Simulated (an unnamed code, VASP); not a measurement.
# One calculation of BN, two programs

```
B N
1.0
     0.00000    1.96955    1.53625
     1.96955    0.00000    1.53625
     1.96955    1.96955    0.00000
B N
1 1
Direct
  0.00000 0.00000 0.00000
  0.75000 0.75000 0.75000
```

Alike in both runs: task single point; functional r2SCAN; k mesh 12 × 12 × 12; occupations gaussian, width 0.05 eV; no spin polarisation.

```csv
,VASP,unnamed code
version,VASP 6.6.1,unnamed code
potentials or method,"VASP PAW PBE potentials, release 64 (B_h, N_h)","scalar-relativistic, plane waves, PAW"
plane-wave cutoff (eV),1460,500
valence electrons in the cell,8,8
```

VASP gave:

```
gap on the k mesh at the Fermi level (eV)                     : 1.81
least direct gap on the mesh (eV)                             : 7.78
pressure (GPa)                                                : -7.1
traceless stress, the component that is largest in VASP (GPa) : 74.18
```

Q: Which values does the unnamed code return?

A: gap on the k mesh at the Fermi level (eV): 1.82; least direct gap on the mesh (eV): 7.80; pressure (GPa): -6.8; traceless stress, the component that is largest in VASP (GPa): 74.00.

VASP's potentials were made for PBE, not for r2SCAN.

Time and hardware:

|  | VASP | unnamed code |
| --- | --- | --- |
| wall time | not given | 8.6 s |
| run on | 1 core | 1 thread |
| processor | AMD EPYC 9R45 (Zen 5) | Intel Xeon at 2.5 GHz (Skylake/Cascade Lake) |
| launch command | `mpirun -np 1 vasp_std > vasp.out` | `dft run input.yaml --threads 1 --pin off --max-ram 2560MiB --backend cpu --events-out ev --progress --plain --runs-dir out` |

Each time is that of a single run on a shared host, so it is rough. A run may also have computed things that aren't shown. The unnamed code was a development build. These times show the scale of the cost.
